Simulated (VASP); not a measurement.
A run of VASP 6.6.1:

INCAR

```
ALGO     = Normal         # electronic algorithm
EDIFF    = 1E-7           # SCF threshold, eV
ENCUT    = 520            # plane-wave cutoff, eV
GGA      = PE             # functional
ISIF     = 2              # what is computed and relaxed
ISMEAR   = 0              # smearing method
LASPH    = True           # aspherical terms in the spheres
LCHARG   = False          # write CHGCAR
LREAL    = False          # projectors in reciprocal space
LWAVE    = False          # write WAVECAR
NBANDS   = 26             # bands
NELM     = 80             # most SCF steps
PREC     = Accurate       # precision mode
SIGMA    = 0.05           # smearing width, eV
```

KPOINTS

```
k-points
0
Gamma
  8 8 8
```

The input POSCAR:

```
MgO
1.0
    3.5213164963      0.0000000000      0.0000000000
    1.7606582482     -3.0495495405     -4.2393824239
    1.7606582481      3.0495495406     -4.2393824239
Mg O
4 4
Direct
    0.8664350941      0.4668982398      0.8002315721
    0.3835649059      0.9497684268      0.2831017613
    0.1249999997      0.5572755297      0.1927244709
    0.6250000003      0.0260578037      0.7239421957
    0.6250000000      0.7004691487      0.0495308512
    0.1250000000      0.2161975179      0.5338024822
    0.3759270237      0.2907396427      0.9574063099
    0.8740729763      0.7925936907      0.4592603567
```

Potentials or basis: VASP PAW PBE potentials, release 64 (Mg, O).

Launch:

```console
$ cat potpaw_PBE.64/Mg/POTCAR potpaw_PBE.64/O/POTCAR > POTCAR
$ mpirun -np 1 vasp_std > vasp.out
```

Hardware: 1 thread of Intel(R) Xeon(R) 6975P-C (Granite Rapids), with other jobs on the host.

Question: How long does it take, and how much memory?

Answer: Run time: 120 s on 1 thread of Intel(R) Xeon(R) 6975P-C (Granite Rapids) (shared host), peak memory 0.33 GiB. Counts: scf iterations 16, k points 95.
